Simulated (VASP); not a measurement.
Runs of VASP 6.6.1 on Re. The structure is that of space group P6_3/mmc (No. 194), or close to it. The cells are those of the table. 

```tsv
task	cell	gap on the mesh (eV)	pressure (GPa)
single point	a = 2.730, b = 2.730, c = 8.811 Å, angles 90.0, 90.0, 120.0°, 4 atoms	none	20.0
relaxation of cell and atoms	relaxed to 5 GPa from a = 2.766, b = 2.766, c = 8.939 Å, angles 90.0, 90.0, 120.0°, 4 atoms	none	5.0
relaxation of cell and atoms	relaxed to 20 GPa from a = 2.766, b = 2.766, c = 8.939 Å, angles 90.0, 90.0, 120.0°, 4 atoms	none	20.0
relaxation of cell and atoms	relaxed from a = 2.766, b = 2.766, c = 8.939 Å, angles 90.0, 90.0, 120.0°, 4 atoms	none	0.0
single point	a = 2.751, b = 2.751, c = 8.877 Å, angles 90.0, 90.0, 120.0°, 4 atoms	none	(a)
single point	a = 2.763, b = 2.763, c = 8.914 Å, angles 90.0, 90.0, 120.0°, 4 atoms	none	4.8
relaxation of cell and atoms	relaxed to 10 GPa from a = 2.766, b = 2.766, c = 8.939 Å, angles 90.0, 90.0, 120.0°, 4 atoms	none	10.0
```

Alike in all rows: level PBE; potentials or basis VASP PAW PBE potentials, release 64 (Re); no spin polarisation; k mesh 10 × 10 × 3; cutoff (eV) 600; smearing methfessel-paxton 0.1 eV.

Question: Fill in the values left out.

Answer: (a) 9.9.

Caveats: spin-orbit coupling is left out, which moves the levels of the heavy elements; the highest band is partly filled, so the run has too few bands (at least some runs); the cell stands under pressure (at least some runs); the cell is relaxed towards a set pressure, so the run minimises the enthalpy, not the energy (at least some runs).

A k mesh can miss the band edges, and the runs leave out spin-orbit coupling on Re.

A gap of «none» marks levels without a gap at the run's occupations.

Wall-clock times with 4 atoms in the input: PBE single point (3 runs), 28 s to 1.7 min each; PBE cell relaxation (4 runs), 76 s to 4.8 min each. They ran on one MPI rank of various AMD EPYC and Intel Xeon processors. Launch command: `mpirun -np 1 vasp_std > vasp.out`. Each time covers all that its run computed. The hosts were shared with other jobs, which can slow a run.
